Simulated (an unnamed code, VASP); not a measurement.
## One calculation of Y, two programs

INCAR

```
SYSTEM = Y
ALGO     = Normal         ! electronic algorithm
EDIFF    = 1E-6           ! SCF threshold, eV
ENCUT    = 500            ! plane-wave cutoff, eV
GGA      = PE             ! functional
GGA_COMPAT= .FALSE.      
ISIF     = 2              ! what is computed and relaxed
ISMEAR   = 0              ! smearing method
LASPH    = .TRUE.         ! aspherical terms in the spheres
LCHARG   = .TRUE.         ! write CHGCAR
LELF     = .TRUE.         ! ELF
LREAL    = .FALSE.        ! projectors in reciprocal space
LVHAR    = .TRUE.       
LWAVE    = .FALSE.        ! write WAVECAR
NBANDS   = 30             ! bands
NELM     = 120            ! most SCF steps
PREC     = Accurate       ! precision mode
SIGMA    = 0.1            ! smearing width, eV
```

File KPOINTS:

```
k-points
0
G
  18 18 6
  0 0 0
```

File POSCAR:

```
Y
1.0
    3.5982311589      0.0000000000      0.0000000000
   -1.7991155795      3.1161595923      0.0000000000
    0.0000000000      0.0000000000     11.8152441237
Y
4
Direct
    0.0000000000      0.0000000000      0.0000000000
    0.3333333333      0.6666666667      0.2500000000
    0.0000000000      0.0000000000      0.5000000000
    0.6666666667      0.3333333333      0.7500000000
```

Input for the unnamed code:

```yaml
crystal:
  lattice:
    - [3.5982311589, 0.0, 0.0]
    - [-1.7991155795, 3.1161595923, 0.0]
    - [0.0, 0.0, 11.8152441237]
  atoms:
    - { symbol: "Y", position: [0.0, 0.0, 0.0] }
    - { symbol: "Y", position: [0.3333333333, 0.6666666667, 0.25] }
    - { symbol: "Y", position: [0.0, 0.0, 0.5] }
    - { symbol: "Y", position: [0.6666666667, 0.3333333333, 0.75] }
basis:
  ecutwfc: 420
kpoints:
  mp_grid: { grid: [18, 18, 6] }
hamiltonian:
  xc: pbe
scf:
  occupations: { method: gaussian, width: 0.1 }
output:
  forces: true
  stress: true
  eigenvalues: true
```

Change from the starting cell: strain along c alone, the other axes held, atoms relaxed: +2.0 %.

Alike in both runs: task single point; functional PBE; k mesh 18 × 18 × 6; occupations gaussian, width 0.1 eV; no spin polarisation.

|  | VASP | unnamed code |
| --- | --- | --- |
| version | VASP 6.6.1 | unnamed code |
| potentials or method | VASP PAW PBE potentials, release 64 (Y_sv) | scalar-relativistic, plane waves, PAW |
| plane-wave cutoff (eV) | 500 | 420 |
| valence electrons in the cell | 44 | 44 |

|  | VASP | unnamed code | unnamed code less VASP |
| --- | --- | --- | --- |
| gap on the k mesh at the Fermi level (eV) | none | none | - |
| pressure (GPa) | -0.9 | -0.8 | +0.11 |
| traceless stress, the component that is largest in VASP (GPa) | -0.83 | -0.84 | -0.004 |

A gap of «none» marks a metal or a gap that the smearing closes. With one functional, cell and mesh, what is left measures potentials, basis and numerics.

Run times:

- unnamed code: 11 s of wall time on 1 thread of an Intel Xeon 6975P-C (Granite Rapids), started by `dft run input.yaml --threads 1 --pin off --max-ram 2560MiB --backend cpu --events-out ev --progress --plain --runs-dir out`.

Each time is that of a single run on a shared host, so it is rough. A time includes anything else that the run computed. The unnamed code was a development build. These times show the scale of the cost.
